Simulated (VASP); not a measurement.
# MgO (Fm-3m) in VASP: further runs

Runs on MgO. Level: PBE. Tasks: single point, relaxation of cell and atoms.

Everything below comes from runs of VASP 6.6.1. Logs are shortened: lines on timing, memory, paths and dates and some standing lists are left out, and cuts for length are marked.

## (1) The cell of the first run

Symmetry: Fm-3m, No. 225, cubic system. The conventional cell has a = 4.085 Å, b = 4.085 Å, c = 4.085 Å, α = 90.00°, β = 90.00°, γ = 90.00°. Within 2.7 Å of Mg (site symmetry m-3m) lie 6 O at 2.04 Å. Within 2.7 Å of O (site symmetry m-3m) lie 6 Mg at 2.04 Å.

## (2) Single point, PBE

The input, INCAR:

```
ALGO     = Normal         # electronic algorithm
EDIFF    = 1E-6           # SCF threshold, eV
ENCUT    = 600            # plane-wave cutoff, eV
GGA      = PE             # functional
GGA_COMPAT= F            
ISIF     = 2              # what is computed and relaxed
ISMEAR   = 0              # smearing method
LASPH    = T              # aspherical terms in the spheres
LCHARG   = F              # write CHGCAR
LREAL    = F              # projectors in reciprocal space
LWAVE    = F              # write WAVECAR
NBANDS   = 11             # bands
NELM     = 120            # most SCF steps
PREC     = Accurate       # precision mode
SIGMA    = 0.02           # smearing width, eV
```

The input, KPOINTS:

```
k-points
0
Gamma
  10 10 10
```

The input, POSCAR:

```
MgO
1.0
    0.0000000000      2.0426899338      2.0426899338
    2.0426899338      0.0000000000      2.0426899338
    2.0426899338      2.0426899338      0.0000000000
Mg O
1 1
Direct
    0.0000000000      0.0000000000      0.0000000000
    0.5000000000      0.5000000000      0.5000000000
```

Potentials or basis: VASP PAW PBE potentials, release 64 (Mg, O).

Run with:

```console
cat potpaw_PBE.64/Mg/POTCAR potpaw_PBE.64/O/POTCAR > POTCAR
mpirun -np 1 vasp_std > vasp.out
```

OUTCAR:

```text
EDIFF = 1E-6
   ENCUT = 600
   GGA = PE
   ISIF = 2
   ISMEAR = 0
   LASPH = T
   LREAL = F
   NELM = 120
   PREC = Accurate

 ion  position               nearest neighbor table
   1  0.000  0.000  0.000-   2 2.04   2 2.04   2 2.04   2 2.04   2 2.04   2 2.04
   2  0.500  0.500  0.500-   1 2.04   1 2.04   1 2.04   1 2.04   1 2.04   1 2.04

  LATTYP: Found a face centered cubic cell.
 ALAT       =     4.0853798676

  Lattice vectors:

 A1 = (   0.0000000000,   2.0426899338,   2.0426899338)
 A2 = (   2.0426899338,   0.0000000000,   2.0426899338)
 A3 = (   2.0426899338,   2.0426899338,   0.0000000000)

Analysis of symmetry for initial positions (statically):
=====================================================================
 Subroutine PRICEL returns:
 Original cell was already a primitive cell.

 Routine SETGRP: Setting up the symmetry group for a
 face centered cubic supercell.

 Subroutine GETGRP returns: Found 48 space group operations
 (whereof 48 operations were pure point group operations)
 out of a pool of 48 trial point group operations.

The static configuration has the point symmetry O_h .

Analysis of symmetry for dynamics (positions and initial velocities):
=====================================================================
 Subroutine PRICEL returns:
 Original cell was already a primitive cell.

 Routine SETGRP: Setting up the symmetry group for a
 face centered cubic supercell.

 Subroutine GETGRP returns: Found 48 space group operations
 (whereof 48 operations were pure point group operations)
 out of a pool of 48 trial point group operations.

The dynamic configuration has the point symmetry O_h .

 Subroutine INISYM returns: Found 48 space group operations
 (whereof 48 operations are pure point group operations),
 and found     1 'primitive' translations

----------------------------------------------------------------------------------------

                                     Primitive cell

  volume of cell :      17.0466

  direct lattice vectors                    reciprocal lattice vectors
     0.000000000  2.042689934  2.042689934    -0.244775280  0.244775280  0.244775280
     2.042689934  0.000000000  2.042689934     0.244775280 -0.244775280  0.244775280
     2.042689934  2.042689934  0.000000000     0.244775280  0.244775280 -0.244775280

  length of vectors
     2.888799808  2.888799808  2.888799808     0.423963221  0.423963221  0.423963221

  position of ions in fractional coordinates (direct lattice)
     0.000000000  0.000000000  0.000000000
     0.500000000  0.500000000  0.500000000
[... 86 lines left out ...]
   TEBEG  =    0.0;   TEEND  =   0.0 temperature during run
   PSTRESS=    0.0 pullay stress
   NELECT =       8.0000    total number of electrons
   NUPDOWN=      -1.0000    fix difference up-down
   EMIN   =  10.00;   EMAX   =-10.00  energy-range for DOS
   EFERMI =   0.00;   METHOD = LEGACY
   ISMEAR =     0;   SIGMA  =   0.02  broadening in eV -4-tet -1-fermi 0-gaus
   EFERMI_NEDOS =   21; number of points for ismear=-14 and -15
   IALGO  =     38    algorithm
   IMIX   =      4    mixing-type and parameters
     AMIX     =   0.40;   BMIX     =  1.00
     AMIX_MAG =   1.60;   BMIX_MAG =  1.00
  volume/ion in A,a.u.               =       8.52        57.52
  Fermi-wavevector in a.u.,A,eV,Ry     =   1.272211  2.404130 22.021303  1.618520
  Thomas-Fermi vector in A             =   2.405102
   LORBIT       =      0    0 simple, 1 ext, 2 COOP (PROOUT), +10 PAW based schemes
   GGA     = PE    functional components
   LHFCALC =     F    Hartree Fock is set to
   AEXX    =    0.0000 exact exchange contribution
   IVDW    =     0    specifies the selected vdW correction
   LEPSILON=     F    determine dielectric tensor
   LRPA    =     F    only Hartree local field effects (RPA)
 non-spin polarized calculation
 Gauss-broadening in eV      SIGMA  =   0.02
  energy-cutoff  :      600.00
  volume of cell :       17.05
 maximum number of plane-waves:       588
   NGX = 11   NGY = 11   NGZ = 11

 number of electron       7.9999997 magnetization

 Free energy of the ion-electron system (eV)
  ---------------------------------------------------
  ext. energy  EPLUGINS =         0.00000000
  ---------------------------------------------------
  free energy    TOTEN  =       -11.77908165 eV

  energy without entropy =      -11.77908165  energy(sigma->0) =      -11.77908165

 E-fermi :   4.0384     XC(G=0): -11.5209

 val. band max:        3.9086582163   @ k =   0.0000   0.0000   0.0000
 cond. band min:       9.5806857408   @ k =   0.0000   0.0000   0.0000
 fundamental gap:      5.6720275245
 Fermi energy:         4.0383981668

 k-point     1 :       0.0000    0.0000    0.0000
  band No.  band energies     occupation
      1     -13.8511      2.00000
      2       3.9087      2.00000
      3       3.9087      2.00000
      4       3.9087      2.00000
      5       9.5807      0.00000
      6      20.2261      0.00000
      7      20.2261      0.00000
      8      20.2261      0.00000
      9      24.3908      0.00000
     10      26.2769      0.00000
     11      26.2769      0.00000
[... 309 lines left out ...]
 k-point    24 :       0.4000    0.3000    0.0000
  band No.  band energies     occupation
      1     -12.3935      2.00000
      2       0.0238      2.00000
      3       2.4676      2.00000
      4       2.7105      2.00000
      5      14.1046      0.00000
      6      14.6971      0.00000
      7      18.5223      0.00000
      8      23.3254      0.00000
      9      23.5508      0.00000
     10      29.9461      0.00000
     11      32.7921      0.00000

 [... further k-points ...]

------------------------ aborting loop because EDIFF is reached ----------------------------------------

  FORCE on cell =-STRESS in cart. coord.  units (eV):
  Direction    XX          YY          ZZ          XY          YZ          ZX
  --------------------------------------------------------------------------------------
  -------------------------------------------------------------------------------------
  Total        2.3613156      2.3613156      2.3613156     -0.0000000     -0.0000000     -0.0000000
  in kB      221.9357601    221.9357601    221.9357601     -0.0000000     -0.0000000     -0.0000000
  external PRESSURE =     221.9357601 kB  Pullay stress =       0.0000000 kB

 VOLUME and BASIS-vectors are now :
 -----------------------------------------------------------------------------
  energy-cutoff  :      600.00
  volume of cell :       17.05
      direct lattice vectors                 reciprocal lattice vectors
     0.000000000  2.042689934  2.042689934    -0.244775280  0.244775280  0.244775280
     2.042689934  0.000000000  2.042689934     0.244775280 -0.244775280  0.244775280
     2.042689934  2.042689934  0.000000000     0.244775280  0.244775280 -0.244775280

 POSITION                                       TOTAL-FORCE (eV/Angst)
 -----------------------------------------------------------------------------------
      0.00000      0.00000      0.00000        -0.000000     -0.000000      0.000000
      2.04269      2.04269      2.04269         0.000000      0.000000     -0.000000
 -----------------------------------------------------------------------------------
    total drift:                               -0.000000     -0.000000      0.000000

  FREE ENERGIE OF THE ION-ELECTRON SYSTEM (eV)
  ---------------------------------------------------
  free  energy   TOTEN  =       -11.7790816460 eV

  energy  without entropy=      -11.7790816460  energy(sigma->0) =      -11.77908165
```

OSZICAR:

```text
N       E                     dE             d eps       ncg     rms          rms(c)
DAV:   1     0.192313513589E+02    0.19231E+02   -0.50105E+03  1138   0.731E+02
DAV:   2    -0.126384752995E+02   -0.31870E+02   -0.31186E+02  1211   0.154E+02
DAV:   3    -0.133681982250E+02   -0.72972E+00   -0.72930E+00  1223   0.197E+01
DAV:   4    -0.133700225096E+02   -0.18243E-02   -0.18242E-02  1142   0.112E+00
DAV:   5    -0.133700279088E+02   -0.53991E-05   -0.53991E-05  1214   0.596E-02    0.734E+00
DAV:   6    -0.117941026222E+02    0.15759E+01   -0.82132E+00  1067   0.164E+01    0.210E+00
DAV:   7    -0.117840924238E+02    0.10010E-01   -0.49258E-02  1142   0.202E+00    0.133E+00
DAV:   8    -0.117793011329E+02    0.47913E-02   -0.21756E-02  1085   0.170E+00    0.195E-01
DAV:   9    -0.117790584360E+02    0.24270E-03   -0.40548E-04  1187   0.140E-01    0.111E-01
DAV:  10    -0.117790808154E+02   -0.22379E-04   -0.39128E-04  1139   0.149E-01    0.111E-02
DAV:  11    -0.117790816460E+02   -0.83060E-06   -0.31152E-06  1193   0.149E-02
   1 F= -.11779082E+02 E0= -.11779082E+02  d E =-.179457E-22
```

stdout:

```text
POSCAR found type information on POSCAR MgO
 POSCAR found :  2 types and       2 ions
 scaLAPACK will be used
 LDA part: xc-table for (Slater+PW92), standard interpolation
 POSCAR, INCAR and KPOINTS ok, starting setup
 FFT: planning ... GRIDC
 FFT: planning ... GRID_SOFT
 FFT: planning ... GRID
 WAVECAR not read
 entering main loop
```

It took 12 s on 1 thread of Intel Xeon 8481C, shared host; peak memory 0.14 GiB.

Results:

```
Free energy            : -11.7791 eV
Pressure               : 22.2 GPa
Band gap on the k mesh : 5.67 eV
```

Levels at points of the mesh, in eV from the valence-band top:
| k point | band 2 | band 3 | band 4 | band 5 | band 6 | band 7 |
| --- | --- | --- | --- | --- | --- | --- |
| (0.00, 0.00, 0.00) | 0.00 | 0.00 | 0.00 | 5.67 | 16.32 | 16.32 |
| (0.50, 0.00, 0.00) | -5.04 | -0.76 | -0.76 | 8.50 | 13.67 | 17.28 |
| (0.50, 0.50, 0.00) | -4.47 | -1.48 | -1.48 | 9.21 | 11.01 | 14.11 |

Caveat: the cell stands under pressure.

## (3) Relaxation of cell and atoms, PBE, target pressure 23.2 GPa, at which the enthalpy is minimised

This run uses another cell than the first one, of 8.63 Å³/atom.

The input, INCAR:

```
PREC = Accurate
ENCUT = 600
EDIFF = 1E-7
ISMEAR = 0
SIGMA = 0.02
LREAL = False
LASPH = True
NELM = 120
ALGO = Normal
ISIF = 3
LWAVE = False
LCHARG = False
GGA = PE
IBRION = 2
NSW = 50
EDIFFG = -0.003
PSTRESS = 232.0
GGA_COMPAT = False
NELMIN = 4
```

The input, KPOINTS:

```
Automatic mesh
0
Gamma
  10 10 10
```

The input, POSCAR:

```
MgO
1.0
    0.0000000000      2.0508198877      2.0508198877
    2.0508198877      0.0000000000      2.0508198877
    2.0508198877      2.0508198877      0.0000000000
Mg O
1 1
Direct
    0.0000000000      0.0000000000      0.0000000000
    0.5000000000      0.5000000000      0.5000000000
```

Potentials or basis: VASP PAW PBE potentials, release 64 (Mg, O).

Run with:

```console
cat potpaw_PBE.64/Mg/POTCAR potpaw_PBE.64/O/POTCAR > POTCAR
mpirun -np 1 vasp_std > vasp.out
```

It took 11 s on 1 thread of Intel Xeon 8481C, shared host; peak memory 0.15 GiB.

It converged, with:

| Property | Result |
| --- | --- |
| Free energy | -11.7700 eV |
| Relaxed volume | 8.49 Å³/atom |
| Relaxed cell | a = 2.885 Å, b = 2.885 Å, c = 2.885 Å, α = 60.00°, β = 60.00°, γ = 60.00° |
| Space group after relaxing (to 0.1 Å) | Fm-3m (No. 225) |
| Energy change on relaxing (the run minimises the enthalpy) | +18.1 meV/atom |
| Ionic steps | 3 |
| Pressure after relaxing | 23.2 GPa |
| Band gap on the k mesh | 5.72 eV |

The path:
```
step  energy change (eV)  largest force (eV/Å)  pressure (GPa)  volume (Å³)
   1              0.0000                0.0000           19.42        17.25
   2              0.0719                0.0000           26.58        16.75
   3              0.0363                0.0000           23.19        16.98
```

Final structure:
```
CELL_PARAMETERS angstrom
0.00000 2.03995 2.03995
2.03995 0.00000 2.03995
2.03995 2.03995 0.00000
ATOMIC_POSITIONS crystal
Mg 0.00000 0.00000 0.00000
O 0.50000 0.50000 0.50000
```

Levels at points of the mesh, in eV from the valence-band top:
| k point | band 1 | band 2 | band 3 | band 4 | band 5 | band 6 | band 7 | band 8 |
| --- | --- | --- | --- | --- | --- | --- | --- | --- |
| (0.00, 0.00, 0.00) | -17.78 | 0.00 | 0.00 | 0.00 | 5.72 | 16.34 | 16.34 | 16.34 |
| (0.50, 0.00, 0.00) | -16.24 | -5.05 | -0.77 | -0.77 | 8.52 | 13.72 | 17.32 | 17.32 |
| (0.50, 0.50, 0.00) | -15.95 | -4.49 | -1.49 | -1.49 | 9.22 | 11.06 | 14.15 | 20.49 |

Caveat: the cell is relaxed towards a set pressure, so the run minimises the enthalpy, not the energy. As with any semilocal functional, this PBE gap is likely too small.
